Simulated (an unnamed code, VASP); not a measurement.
Two plane-wave programs on K2TaO3

```xyz
6
Lattice="2.8844 1.6653 2.8781 -2.8844 1.6653 2.8781 0.0000 -3.3307 2.8781" Properties=species:S:1:pos:R:3 pbc="T T T"
K     0.0000    0.0000    5.5272
K     0.0000    0.0000    3.1072
Ta    0.0000    0.0000    0.0000
O     1.4422    0.8327    1.4391
O    -1.4422    0.8327    1.4391
O     0.0000   -1.6653    1.4391
```

Change from the starting cell: species swapped into the Er2AlFe3 type (R-3m, No. 166).

Alike in both runs: functional PBE; k mesh 12 × 12 × 12; occupations gaussian, width 0.1 eV; no spin polarisation.

The unnamed code relaxed the structure, and its values are those at the end. VASP's run is a single point on that final structure, the one shown.

```csv
,VASP,unnamed code
version,VASP 6.6.1,unnamed code
potentials or method,"VASP PAW PBE potentials, release 64 (K_sv, Ta_pv, O)","scalar-relativistic, plane waves, PAW"
plane-wave cutoff (eV),520,420
valence electrons in the cell,47,49
```

|  | VASP | unnamed code | unnamed code less VASP |
| --- | --- | --- | --- |
| gap on the k mesh at the Fermi level (eV) | none | none | - |
| pressure (GPa) | 0.8 | 0.0 | -0.83 |
| rms of the force components (eV/Å) | 0.003 | 0.002 | -0.0015 |

A gap of «none» marks a metal or a gap that the smearing closes. VASP's potentials hold 47 valence electrons a cell and the unnamed code's 49, so a difference there can come from the potentials and not from the codes.

Spin-orbit coupling is off throughout.

Time and hardware:

- unnamed code: 49 s of wall time on 1 thread of an Intel Xeon Platinum 8488C (Sapphire Rapids), started by `dft run input.yaml --threads 1 --pin off --max-ram 2560MiB --backend cpu --events-out ev --progress --plain --runs-dir out`.

Each run was timed once on a shared host, so it is rough. The unnamed code's time covers its whole relaxation, of 2 steps. The unnamed code was a development build.
